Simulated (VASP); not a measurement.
# AcC (Pm-3m) in VASP: single point with r2SCAN

Aim: the single point of AcC with r2SCAN.

Everything below comes from runs of VASP 6.6.1. Logs are shortened: lines on timing, memory, paths and dates and some standing lists are left out, and cuts for length are marked.

## (1) The cell of the first run

Symmetry: Pm-3m, No. 221, cubic system. The conventional cell has a = 3.422 Å, b = 3.422 Å, c = 3.422 Å, α = 90.00°, β = 90.00°, γ = 90.00°. Within 3.9 Å of Ac (site symmetry m-3m) lie 8 C at 2.96 Å and 6 Ac at 3.42 Å. C (site symmetry m-3m) has 8 Ac at 2.96 Å and 6 C at 3.42 Å within 3.9 Å.

## (2) Single point, r2SCAN

INCAR

```
SYSTEM = AcC
ALGO     = Normal         ! electronic algorithm
EDIFF    = 1E-6           ! SCF threshold, eV
ENCUT    = 520            ! plane-wave cutoff, eV
ISIF     = 2              ! what is computed and relaxed
ISMEAR   = -5             ! smearing method
LASPH    = .True.         ! aspherical terms in the spheres
LCHARG   = .False.        ! write CHGCAR
LMAXMIX  = 6              ! l up to which the mixer works
LMIXTAU  = .True.       
LORBIT   = 11             ! projections on sites
LREAL    = .False.        ! projectors in reciprocal space
LWAVE    = .False.        ! write WAVECAR
METAGGA  = R2SCAN         ! meta-GGA
NEDOS    = 1001           ! points of the DOS
NELM     = 60             ! most SCF steps
PREC     = Accurate       ! precision mode
SIGMA    = 0.05           ! smearing width, eV
```

KPOINTS

```
k-points
0
Gamma
  10 10 10
  0 0 0
```

POSCAR

```
AcC
1.0
    3.4224506178      0.0000000000      0.0000000000
    0.0000000000      3.4224506178      0.0000000000
    0.0000000000      0.0000000000      3.4224506178
Ac C
1 1
Direct
    0.0000000000      0.0000000000      0.0000000000
    0.5000000000      0.5000000000      0.5000000000
```

Potentials or basis: VASP PAW PBE potentials, release 64 (Ac, C).

The run is started by

```console
$ cat potpaw_PBE.64/Ac/POTCAR potpaw_PBE.64/C/POTCAR > POTCAR
$ mpirun -np 1 vasp_std > vasp.out
```

OUTCAR:

```text
SYSTEM = AcC
   EDIFF = 1E-6
   ENCUT = 520
   ISIF = 2
   ISMEAR = -5
   LASPH = .True.
   LORBIT = 11
   LREAL = .False.
   METAGGA = R2SCAN
   NELM = 60
   PREC = Accurate

 ion  position               nearest neighbor table
   1  0.000  0.000  0.000-
   2  0.500  0.500  0.500-

  LATTYP: Found a simple cubic cell.
 ALAT       =     3.4224506178

  Lattice vectors:

 A1 = (   3.4224506178,   0.0000000000,   0.0000000000)
 A2 = (   0.0000000000,   3.4224506178,   0.0000000000)
 A3 = (   0.0000000000,   0.0000000000,   3.4224506178)

Analysis of symmetry for initial positions (statically):
=====================================================================
 Subroutine PRICEL returns:
 Original cell was already a primitive cell.

 Routine SETGRP: Setting up the symmetry group for a
 simple cubic supercell.

 Subroutine GETGRP returns: Found 48 space group operations
 (whereof 48 operations were pure point group operations)
 out of a pool of 48 trial point group operations.

The static configuration has the point symmetry O_h .

Analysis of symmetry for dynamics (positions and initial velocities):
=====================================================================
 Subroutine PRICEL returns:
 Original cell was already a primitive cell.

 Routine SETGRP: Setting up the symmetry group for a
 simple cubic supercell.

 Subroutine GETGRP returns: Found 48 space group operations
 (whereof 48 operations were pure point group operations)
 out of a pool of 48 trial point group operations.

The dynamic configuration has the point symmetry O_h .

 Subroutine INISYM returns: Found 48 space group operations
 (whereof 48 operations are pure point group operations),
 and found     1 'primitive' translations

----------------------------------------------------------------------------------------

                                     Primitive cell

  volume of cell :      40.0877

  direct lattice vectors                    reciprocal lattice vectors
     3.422450618  0.000000000  0.000000000     0.292188292  0.000000000  0.000000000
     0.000000000  3.422450618  0.000000000     0.000000000  0.292188292  0.000000000
     0.000000000  0.000000000  3.422450618     0.000000000  0.000000000  0.292188292

  length of vectors
     3.422450618  3.422450618  3.422450618     0.292188292  0.292188292  0.292188292

  position of ions in fractional coordinates (direct lattice)
     0.000000000  0.000000000  0.000000000
     0.500000000  0.500000000  0.500000000

  ion indices of the primitive-cell ions
   primitive index   ion index
                 1           1
[... 88 lines left out ...]
   EMIN   =  10.00;   EMAX   =-10.00  energy-range for DOS
   EFERMI =   0.00;   METHOD = LEGACY
   ISMEAR =    -5;   SIGMA  =   0.05  broadening in eV -4-tet -1-fermi 0-gaus
   EFERMI_NEDOS =   21; number of points for ismear=-14 and -15
   IALGO  =     38    algorithm
   IMIX   =      4    mixing-type and parameters
     AMIX     =   0.40;   BMIX     =  1.00
     AMIX_MAG =   1.60;   BMIX_MAG =  1.00
  volume/ion in A,a.u.               =      20.04       135.26
  Fermi-wavevector in a.u.,A,eV,Ry     =   1.179690  2.229292 18.934814  1.391670
  Thomas-Fermi vector in A             =   2.315997
   LORBIT       =     11    0 simple, 1 ext, 2 COOP (PROOUT), +10 PAW based schemes
   METAGGA = R2SCAN    functional components
   LHFCALC =     F    Hartree Fock is set to
   AEXX    =    0.0000 exact exchange contribution
   IVDW    =     0    specifies the selected vdW correction
   LEPSILON=     F    determine dielectric tensor
   LRPA    =     F    only Hartree local field effects (RPA)
 non-spin polarized calculation
 Fermi weights with tetrahedron method with Bloechl corrections
  energy-cutoff  :      520.00
  volume of cell :       40.09
 maximum number of plane-waves:      1108
 NGX is ok and might be reduce to    28
   NGX = 13   NGY = 13   NGZ = 13

 number of electron      15.0000000 magnetization

 Free energy of the ion-electron system (eV)
  ---------------------------------------------------
  ext. energy  EPLUGINS =         0.00000000
  ---------------------------------------------------
  free energy    TOTEN  =       -76.93720482 eV

  energy without entropy =      -76.93720482  energy(sigma->0) =      -76.93720482

 E-fermi :   7.7509     XC(G=0): -11.7388

 val. band max:        7.7592179314   @ k =   0.5000   0.1000   0.1000
 cond. band min:       7.7103385340   @ k =   0.1000   0.1000   0.1000
 fundamental gap:     -0.0488793974
 Fermi energy:         7.7508548687

 k-point     1 :       0.0000    0.0000    0.0000
  band No.  band energies     occupation
      1     -28.1042      2.00000
      2      -6.4866      2.00000
      3      -6.4866      2.00000
      4      -6.4866      2.00000
      5      -2.5638      2.00000
      6       7.5656      2.00000
      7       7.5656      2.00000
      8       8.5946     -0.00210
      9       8.5946      0.00000
     10       8.5946      0.00000
     11      13.1283      0.00000
[... 309 lines left out ...]
 k-point    24 :       0.3000    0.1000    0.1000
  band No.  band energies     occupation
      1     -27.9344      2.00000
      2      -8.3611      2.00000
      3      -6.5997      2.00000
      4      -6.5043      2.00000
      5      -0.8950      2.00000
      6       5.6161      2.00000
      7       7.1915      2.03510
      8       7.9402      0.00764
      9       8.9595      0.00000
     10      11.2867      0.00000
     11      12.7397      0.00000

 [... further k-points ...]
[... 5 lines left out ...]
  --------------------------------------------------------------------------------------
  -------------------------------------------------------------------------------------
  Total        0.0542933      0.0542933      0.0542933     -0.0000000      0.0000000      0.0000000
  in kB        2.1699286      2.1699286      2.1699286     -0.0000000      0.0000000      0.0000000
  external PRESSURE =       2.1699286 kB  Pullay stress =       0.0000000 kB

 VOLUME and BASIS-vectors are now :
 -----------------------------------------------------------------------------
  energy-cutoff  :      520.00
  volume of cell :       40.09
      direct lattice vectors                 reciprocal lattice vectors
     3.422450618  0.000000000  0.000000000     0.292188292  0.000000000  0.000000000
     0.000000000  3.422450618  0.000000000     0.000000000  0.292188292  0.000000000
     0.000000000  0.000000000  3.422450618     0.000000000  0.000000000  0.292188292

 POSITION                                       TOTAL-FORCE (eV/Angst)
 -----------------------------------------------------------------------------------
      0.00000      0.00000      0.00000         0.000000      0.000000      0.000000
      1.71123      1.71123      1.71123         0.000000      0.000000      0.000000
 -----------------------------------------------------------------------------------
    total drift:                                0.000000      0.000000      0.000000

  FREE ENERGIE OF THE ION-ELECTRON SYSTEM (eV)
  ---------------------------------------------------
  free  energy   TOTEN  =       -76.9372048234 eV

  energy  without entropy=      -76.9372048234  energy(sigma->0) =      -76.93720482

 total charge

# of ion       s       p       d       f       tot
--------------------------------------------------
    1        2.076   5.521   0.613   0.163   8.374
    2        0.911   1.275   0.000   0.000   2.185
--------------------------------------------------
tot          2.987   6.796   0.613   0.163  10.559
```

stdout:

```text
POSCAR found type information on POSCAR AcC
 POSCAR found :  2 types and       2 ions
 scaLAPACK will be used
 -----------------------------------------------------------------------------
|                                                                             |
[... 23 lines left out ...]
|     occupations, so forces and stress will be inaccurate. We suggest        |
|     using a different smearing scheme ISMEAR = 1 or 2 for metals in         |
|     relaxations.                                                            |
|                                                                             |
 -----------------------------------------------------------------------------
```

Wall time 70 s (1 thread of Intel Xeon 6975P-C (Granite Rapids), shared host); peak memory 0.2 GiB.

Results:

| Item | Value |
| --- | --- |
| Free energy | -76.9372 eV |
| Pressure | 0.2 GPa |
| Band gap on the k mesh | zero (an odd number of electrons rules out a gap without spin polarisation) |
| Valence electrons inside the program's atomic spheres | Ac 8.37; C 2.19 |

Levels at points of the mesh, in eV from the Fermi level:
```
           k point  band 5  band 6  band 7  band 8  band 9  band 10  band 11
(0.00, 0.00, 0.00)  -10.31   -0.19   -0.19    0.84    0.84     0.84     5.38
(0.50, 0.00, 0.00)   -7.96   -3.59   -0.44   -0.44    1.00     3.77     5.49
(0.50, 0.50, 0.00)   -9.59   -0.60   -0.60    0.47    1.33     3.90     4.83
(0.50, 0.50, 0.50)   -8.52   -3.78   -3.78   -3.78    6.32     6.32     6.32
```

Caveat: the PAW data sets were made with another functional, which shifts forces and pressure a little; spin-orbit coupling is left out, which moves the levels of the heavy elements; an odd number of electrons without spin polarisation forces a metal; a magnetic or distorted state may lie lower; tetrahedron occupations give inexact forces and stress in metals.
